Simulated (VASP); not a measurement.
Runs of VASP 6.6.1 on CaTiS2. The structure is that of space group P-3m1 (No. 164), or close to it. The cells are those of the table. 

| cell | gap on the mesh (eV) | pressure (GPa) | largest force (eV/Å) |
| --- | --- | --- | --- |
| a = 3.645, b = 3.645, c = 6.542 Å, angles 90.0, 90.0, 120.0°, 4 atoms | none | 0.5 | 0.44 |
| a = 3.669, b = 3.669, c = 6.585 Å, angles 90.0, 90.0, 120.0°, 4 atoms | none | (a) | 0.03 |
| a = 3.717, b = 3.717, c = 6.670 Å, angles 90.0, 90.0, 120.0°, 4 atoms | none | -4.1 | 0.07 |
| a = 3.596, b = 3.596, c = 6.453 Å, angles 90.0, 90.0, 120.0°, 4 atoms | none | (b) | 0.07 |

Alike in all rows: task single point; level PBE; potentials or basis VASP PAW PBE potentials, release 64 (Ti_sv, Ca_sv, S); no spin polarisation; k mesh 8 × 8 × 4; cutoff (eV) 520; smearing fermi-dirac 0.05 eV.

Problem. Estimate the missing entries.

Solution. (a) -1.3; (b) 4.3.

A gap of «none» marks levels without a gap at the run's occupations.

Run times: 4 timed runs behind this (PBE single point; inputs of 4 atoms) needed 45 s to 2.9 min of wall time each, on one MPI rank of Intel Xeon Platinum 8488C (Sapphire Rapids). Launch command: `mpirun -np 1 vasp_std > vasp.out`. The hosts were shared, so the times are rough.
